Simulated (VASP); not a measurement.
# ReS (Fm-3m) in VASP: a series of runs

Runs on ReS. Level: PBEsol. Tasks: single point.

Program: VASP 6.6.1. These are calculated values, not measurements. Logs are shortened: lines on timing, memory, paths and dates and some standing lists are left out, and cuts for length are marked.

### 1 The cell of the first run

The structure is cubic, space group Fm-3m (No. 225). The conventional cell has a = 5.311 Å, b = 5.311 Å, c = 5.311 Å, α = 90.00°, β = 90.00°, γ = 90.00°. Re (site symmetry m-3m) has 6 S at 2.66 Å within 3.5 Å. Within 3.5 Å of S (site symmetry m-3m) lie 6 Re at 2.66 Å.

### 2 Single point, PBEsol

INCAR reads:

```
PREC = Accurate ; ENCUT = 600
EDIFF = 1E-6 ; ISMEAR = 0
SIGMA = 0.1 ; LREAL = F
LASPH = T ; NELM = 120
ALGO = Normal ; ISIF = 2
LWAVE = F ; LCHARG = T
GGA = PS ; LELF = T
LVHAR = T ; NBANDS = 14
GGA_COMPAT = F
```

KPOINTS reads:

```
Automatic mesh
0
Gamma
  14 14 14
```

POSCAR reads:

```
ReS
1.0
    0.0000000000      2.6554763121      2.6554763121
    2.6554763121      0.0000000000      2.6554763121
    2.6554763121      2.6554763121      0.0000000000
Re S
1 1
Direct
    0.0000000000      0.0000000000      0.0000000000
    0.5000000000      0.5000000000      0.5000000000
```

Potentials or basis: VASP PAW PBE potentials, release 64 (Re, S).

Run with:

```console
$ cat potpaw_PBE.64/Re/POTCAR potpaw_PBE.64/S/POTCAR > POTCAR
$ mpirun -np 1 vasp_std > vasp.out
```

OUTCAR:

```text
PREC = Accurate
   ENCUT = 600
   EDIFF = 1E-6
   ISMEAR = 0
   LREAL = F
   LASPH = T
   NELM = 120
   ISIF = 2
   GGA = PS

 ion  position               nearest neighbor table
   1  0.000  0.000  0.000-   2 2.66   2 2.66   2 2.66   2 2.66   2 2.66   2 2.66
   2  0.500  0.500  0.500-   1 2.66   1 2.66   1 2.66   1 2.66   1 2.66   1 2.66

  LATTYP: Found a face centered cubic cell.
 ALAT       =     5.3109526242

  Lattice vectors:

 A1 = (   0.0000000000,   2.6554763121,   2.6554763121)
 A2 = (   2.6554763121,   0.0000000000,   2.6554763121)
 A3 = (   2.6554763121,   2.6554763121,   0.0000000000)

Analysis of symmetry for initial positions (statically):
=====================================================================
 Subroutine PRICEL returns:
 Original cell was already a primitive cell.

 Routine SETGRP: Setting up the symmetry group for a
 face centered cubic supercell.

 Subroutine GETGRP returns: Found 48 space group operations
 (whereof 48 operations were pure point group operations)
 out of a pool of 48 trial point group operations.

The static configuration has the point symmetry O_h .

Analysis of symmetry for dynamics (positions and initial velocities):
=====================================================================
 Subroutine PRICEL returns:
 Original cell was already a primitive cell.

 Routine SETGRP: Setting up the symmetry group for a
 face centered cubic supercell.

 Subroutine GETGRP returns: Found 48 space group operations
 (whereof 48 operations were pure point group operations)
 out of a pool of 48 trial point group operations.

The dynamic configuration has the point symmetry O_h .

 Subroutine INISYM returns: Found 48 space group operations
 (whereof 48 operations are pure point group operations),
 and found     1 'primitive' translations

----------------------------------------------------------------------------------------

                                     Primitive cell

  volume of cell :      37.4505

  direct lattice vectors                    reciprocal lattice vectors
     0.000000000  2.655476312  2.655476312    -0.188290138  0.188290138  0.188290138
     2.655476312  0.000000000  2.655476312     0.188290138 -0.188290138  0.188290138
     2.655476312  2.655476312  0.000000000     0.188290138  0.188290138 -0.188290138

  length of vectors
     3.755410615  3.755410615  3.755410615     0.326128085  0.326128085  0.326128085

  position of ions in fractional coordinates (direct lattice)
     0.000000000  0.000000000  0.000000000
     0.500000000  0.500000000  0.500000000

  ion indices of the primitive-cell ions
   primitive index   ion index
                 1           1
                 2           2

----------------------------------------------------------------------------------------

 KPOINTS: Automatic mesh

Automatic generation of k-mesh.
 Grid dimensions read from file:
 generate k-points for:   14   14   14

 Generating k-lattice:

  Cartesian coordinates                     Fractional coordinates (reciprocal lattice)
    -0.013449296  0.013449296  0.013449296     0.071428571  0.000000000  0.000000000
     0.013449296 -0.013449296  0.013449296     0.000000000  0.071428571  0.000000000
     0.013449296  0.013449296 -0.013449296     0.000000000  0.000000000  0.071428571

  Length of vectors
     0.023294863  0.023294863  0.023294863

  Shift w.r.t. Gamma in fractional coordinates (k-lattice)
     0.000000000  0.000000000  0.000000000

 Subroutine IBZKPT returns following result:
 ===========================================

 Found    104 irreducible k-points:

 Following reciprocal coordinates:
            Coordinates               Weight
  0.000000  0.000000  0.000000      1.000000
  0.071429  0.000000  0.000000      8.000000
  0.142857  0.000000  0.000000      8.000000
  0.214286  0.000000  0.000000      8.000000
  0.285714  0.000000  0.000000      8.000000
  0.357143  0.000000  0.000000      8.000000
[... 16 lines left out ...]
  0.214286  0.142857  0.000000     24.000000
  0.285714  0.142857  0.000000     24.000000
 [... further k-points ...]
   k-points           NKPTS =    104   k-points in BZ     NKDIM =    104   number of bands    NBANDS=     14
   number of dos      NEDOS =    301   number of ions     NIONS =      2
   total plane-waves  NPLWV =  27000
   dimension x,y,z NGX =    30 NGY =   30 NGZ =   30
   dimension x,y,z NGXF=    60 NGYF=   60 NGZF=   60
   ions per type =               1   1
   NGX,Y,Z   is equivalent  to a cutoff of  13.28, 13.28, 13.28 a.u.
   NGXF,Y,Z  is equivalent  to a cutoff of  26.56, 26.56, 26.56 a.u.
 SYSTEM =  unknown system
   PREC   = accura    normal or accurate (medium, high low for compatibility)
   ISTART =      0    job   : 0-new  1-cont  2-samecut
   ICHARG =      2    charge: 1-file 2-atom 10-const
   ISPIN  =      1    spin polarized calculation?
   LNONCOLLINEAR =      F non collinear calculations
   LSORBIT =      F    spin-orbit coupling
   LASPH  =      T    aspherical Exc in radial PAW
   ENCUT  =  600.0 eV  44.10 Ry    6.64 a.u.   7.50  7.50  7.50*2*pi/ulx,y,z
   NELM   =    120;   NELMIN=  2; NELMDL= -5     # of ELM steps
   EDIFF  = 0.1E-05   stopping-criterion for ELM
   LREAL  =      F    real-space projection
   EDIFFG = 0.1E-04   stopping-criterion for IOM
   NSW    =      0    number of steps for IOM
   IBRION =     -1    ionic relax: 0-MD 1-quasi-New 2-CG
   NFREE  =      0    steps in history (QN), initial steepest desc. (CG)
   ISIF   =      2    stress and relaxation
   ISYM   =      2    0-nonsym 1-usesym 2-fastsym
   POTIM  = 0.5000    time-step for ionic-motion
   TEBEG  =    0.0;   TEEND  =   0.0 temperature during run
   PSTRESS=    0.0 pullay stress
   NELECT =      13.0000    total number of electrons
   NUPDOWN=      -1.0000    fix difference up-down
   EMIN   =  10.00;   EMAX   =-10.00  energy-range for DOS
   EFERMI =   0.00;   METHOD = LEGACY
   ISMEAR =     0;   SIGMA  =   0.10  broadening in eV -4-tet -1-fermi 0-gaus
   EFERMI_NEDOS =   21; number of points for ismear=-14 and -15
   IALGO  =     38    algorithm
   IMIX   =      4    mixing-type and parameters
     AMIX     =   0.40;   BMIX     =  1.00
     AMIX_MAG =   1.60;   BMIX_MAG =  1.00
  volume/ion in A,a.u.               =      18.73       126.36
  Fermi-wavevector in a.u.,A,eV,Ry     =   1.150545  2.174214 18.010756  1.323753
  Thomas-Fermi vector in A             =   2.287208
   LORBIT       =      0    0 simple, 1 ext, 2 COOP (PROOUT), +10 PAW based schemes
   GGA     = PS    functional components
   LHFCALC =     F    Hartree Fock is set to
   AEXX    =    0.0000 exact exchange contribution
   IVDW    =     0    specifies the selected vdW correction
   LEPSILON=     F    determine dielectric tensor
   LRPA    =     F    only Hartree local field effects (RPA)
 non-spin polarized calculation
 Gauss-broadening in eV      SIGMA  =   0.10
  energy-cutoff  :      600.00
  volume of cell :       37.45
 maximum number of plane-waves:      1268
 NGX is ok and might be reduce to    30

 number of electron      13.0000001 magnetization

 Free energy of the ion-electron system (eV)
  ---------------------------------------------------
  ext. energy  EPLUGINS =         0.00000000
  ---------------------------------------------------
  free energy    TOTEN  =       -14.87606638 eV

  energy without entropy =      -14.84994511  energy(sigma->0) =      -14.86300575

 E-fermi :   6.0977     XC(G=0): -11.4085

 val. band max:        6.0969978998   @ k =  -0.4286   0.2857   0.0000
 cond. band min:       6.0980509728   @ k =  -0.2857   0.2143   0.0714
 fundamental gap:      0.0010530730
 Fermi energy:         6.0977119956

 k-point     1 :       0.0000    0.0000    0.0000
  band No.  band energies     occupation
      1      -9.0608      2.00000
      2       3.4700      2.00000
      3       3.4700      2.00000
      4       3.4700      2.00000
      5       4.2606      2.00000
      6       4.2606      2.00000
      7       4.2606      2.00000
      8       4.4794      2.00000
      9       4.4794      2.00000
     10       6.8072      0.00000
     11      15.3537      0.00000
     12      17.6749      0.00000
     13      17.6749      0.00000
     14      17.6749      0.00000

 k-point     2 :       0.0714    0.0000    0.0000
  band No.  band energies     occupation
      1      -9.0061      2.00000
      2       2.8818      2.00000
      3       3.0322      2.00000
      4       3.0322      2.00000
      5       4.3452      2.00000
      6       4.3452      2.00000
      7       4.4960      2.00000
      8       4.9807      2.00000
      9       4.9807      2.00000
     10       7.2141      0.00000
     11      15.3307      0.00000
     12      17.3160      0.00000
     13      17.4441      0.00000
     14      17.4441      0.00000

 k-point     3 :       0.1429    0.0000    0.0000
  band No.  band energies     occupation
      1      -8.8474      2.00000
      2       1.8798      2.00000
      3       2.4008      2.00000
      4       2.4008      2.00000
      5       4.5318      2.00000
      6       4.5319      2.00000
      7       4.7317      2.00000
      8       5.8589      1.99927
      9       5.8589      1.99927
     10       8.1368      0.00000
     11      14.8475      0.00000
     12      16.6893      0.00000
     13      16.6893      0.00000
     14      17.0968      0.00000
[... 324 lines left out ...]
 k-point    23 :       0.2143    0.1429    0.0000
  band No.  band energies     occupation
      1      -8.6247      2.00000
      2       0.6983      2.00000
      3       2.3320      2.00000
      4       2.4379      2.00000
      5       3.9910      2.00000
      6       4.8148      2.00000
      7       5.4889      2.00000
      8       5.7921      1.99998
      9       6.2965      0.00493
     10       9.9592      0.00000
     11      14.1476      0.00000
     12      15.1262      0.00000
     13      15.6959      0.00000
     14      16.4100      0.00000

 k-point    24 :       0.2857    0.1429    0.0000
  band No.  band energies     occupation
      1      -8.3914      2.00000
      2       0.1445      2.00000
      3       1.7121      2.00000
      4       1.9812      2.00000
      5       4.2014      2.00000
      6       5.1994      2.00000
      7       5.6750      2.00000
      8       6.3943      0.00003
      9       7.1657      0.00000
     10      10.7800      0.00000
     11      12.7008      0.00000
     12      14.6246      0.00000
     13      15.0826      0.00000
     14      16.9146      0.00000

 [... further k-points ...]

------------------------ aborting loop because EDIFF is reached ----------------------------------------

  FORCE on cell =-STRESS in cart. coord.  units (eV):
  Direction    XX          YY          ZZ          XY          YZ          ZX
  --------------------------------------------------------------------------------------
  -------------------------------------------------------------------------------------
  Total       -7.1482349     -7.1482349     -7.1482349     -0.0000000      0.0000000     -0.0000000
  in kB     -305.8102987   -305.8102987   -305.8102987     -0.0000000      0.0000000     -0.0000000
  external PRESSURE =    -305.8102987 kB  Pullay stress =       0.0000000 kB

 VOLUME and BASIS-vectors are now :
 -----------------------------------------------------------------------------
  energy-cutoff  :      600.00
  volume of cell :       37.45
      direct lattice vectors                 reciprocal lattice vectors
     0.000000000  2.655476312  2.655476312    -0.188290138  0.188290138  0.188290138
     2.655476312  0.000000000  2.655476312     0.188290138 -0.188290138  0.188290138
     2.655476312  2.655476312  0.000000000     0.188290138  0.188290138 -0.188290138

 POSITION                                       TOTAL-FORCE (eV/Angst)
 -----------------------------------------------------------------------------------
      0.00000      0.00000      0.00000         0.000000     -0.000000     -0.000000
      2.65548      2.65548      2.65548         0.000000      0.000000      0.000000
 -----------------------------------------------------------------------------------
    total drift:                               -0.000000      0.000000      0.000000

  FREE ENERGIE OF THE ION-ELECTRON SYSTEM (eV)
  ---------------------------------------------------
  free  energy   TOTEN  =       -14.8760663848 eV

  energy  without entropy=      -14.8499451073  energy(sigma->0) =      -14.86300575
```

It took 98 s on 1 thread of Intel Xeon 8481C, shared host; peak memory 0.22 GiB.

What came out:

```yaml
Free_energy: -14.8761 eV
Pressure: -30.6 GPa
Band_gap_on_the_k_mesh: zero (an odd number of electrons rules out a gap without spin polarisation)
```

Levels at points of the mesh, in eV from the Fermi level:
| k point | band 4 | band 5 | band 6 | band 7 | band 8 | band 9 |
| --- | --- | --- | --- | --- | --- | --- |
| (0.00, 0.00, 0.00) | -2.63 | -1.84 | -1.84 | -1.84 | -1.62 | -1.62 |
| (0.50, 0.00, 0.00) | -5.30 | -0.16 | -0.16 | 0.15 | 2.59 | 3.69 |
| (0.50, 0.50, 0.00) | -3.86 | -3.20 | -0.86 | 0.19 | 0.37 | 0.37 |

Caveat: the cell stands under tension; the PAW data sets were made with another functional, which shifts forces and pressure a little; spin-orbit coupling is left out, which moves the levels of the heavy elements; an odd number of electrons without spin polarisation forces a metal; a magnetic or distorted state may lie lower.

### 3 Single point, PBEsol

This run uses another cell than the first one, of 14.40 Å³/atom.

INCAR reads:

```
SYSTEM = ReS
  ALGO = Normal
  EDIFF = 1E-6
  ENCUT = 600
  GGA = PS
  GGA_COMPAT = .FALSE.
  ISIF = 2
  ISMEAR = 0
  LASPH = .TRUE.
  LCHARG = .FALSE.
  LREAL = .FALSE.
  LWAVE = .FALSE.
  NBANDS = 14
  NELM = 120
  PREC = Accurate
  SIGMA = 0.1
```

KPOINTS reads:

```
k-points
0
G
  14 14 14
  0 0 0
```

POSCAR reads:

```
ReS
1.0
    0.0000000000      2.4331075942      2.4331075942
    2.4331075942      0.0000000000      2.4331075942
    2.4331075942      2.4331075942      0.0000000000
Re S
1 1
Direct
    0.0000000000      0.0000000000      0.0000000000
    0.5000000000      0.5000000000      0.5000000000
```

Potentials or basis: VASP PAW PBE potentials, release 64 (Re, S).

Run with:

```console
$ cat potpaw_PBE.64/Re/POTCAR potpaw_PBE.64/S/POTCAR > POTCAR
$ mpirun -np 1 vasp_std > vasp.out
```

Wall time 50 s (1 thread of Intel Xeon 8481C, shared host); peak memory 0.2 GiB.

The run converged. Its results:

```
Free energy            : -15.9065 eV
Pressure               : 2.0 GPa
Band gap on the k mesh : zero (an odd number of electrons rules out a gap without spin polarisation)
```

Levels at points of the mesh, in eV from the Fermi level:
```csv
k point,band 4,band 5,band 6,band 7,band 8,band 9
"(0.00, 0.00, 0.00)",-3.04,-3.04,-3.04,-3.04,-2.61,-2.61
"(0.50, 0.00, 0.00)",-6.98,-0.31,-0.31,0.30,2.32,5.59
"(0.50, 0.50, 0.00)",-4.66,-4.66,-1.44,0.39,0.52,0.52
```

Caveat: the PAW data sets were made with another functional, which shifts forces and pressure a little; spin-orbit coupling is left out, which moves the levels of the heavy elements; an odd number of electrons without spin polarisation forces a metal; a magnetic or distorted state may lie lower.

The gap in the log of VASP goes by the Fermi energy; the results here count the filled bands.